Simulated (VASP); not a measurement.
A run of VASP 6.6.1 is set up as follows.

INCAR

```
ALGO = Normal
EDIFF = 1E-6
ENCUT = 500
GGA = PE
GGA_COMPAT = False
ISIF = 2
ISMEAR = 0
LASPH = True
LCHARG = False
LREAL = False
LWAVE = False
NBANDS = 32
NELM = 120
PREC = Accurate
SIGMA = 0.2
```

KPOINTS

```
k-points
0
Gamma
  5 5 2
```

File POSCAR:

```
RbZr2Si3
1.0
    4.7675078383      0.0000000000      0.0000000000
   -2.3837539192      4.1287829007      0.0000000000
    0.0000000000      0.0000000000     11.0615542255
Rb Zr Si
1 2 3
Direct
    0.0000000000      0.0000000000      0.5000000000
    0.3333333333      0.6666666667      0.0000000000
    0.6666666667      0.3333333333      0.0000000000
    0.0000000000      0.0000000000      0.2015460905
    0.0000000000      0.0000000000      0.7984539095
    0.0000000000      0.0000000000      0.0000000000
```

Potentials or basis: VASP PAW PBE potentials, release 64 (Rb_sv, Zr_sv, Si).

Command:

```console
$ cat potpaw_PBE.64/Rb_sv/POTCAR potpaw_PBE.64/Zr_sv/POTCAR potpaw_PBE.64/Si/POTCAR > POTCAR
$ mpirun -np 1 vasp_std > vasp.out
```

(1) Estimate the band gap on the k mesh.

(2) Predict the pressure.

## Answers

(1) zero (an odd number of electrons rules out a gap without spin polarisation).

(2) 0.3 GPa.

Caveat: an odd number of electrons without spin polarisation forces a metal; a magnetic or distorted state may lie lower.

Time and hardware: the PBE single point behind this (6 atoms in its input) took 68 s on one MPI rank of Intel Xeon (Emerald Rapids). The host was shared with other jobs, which can slow a run.
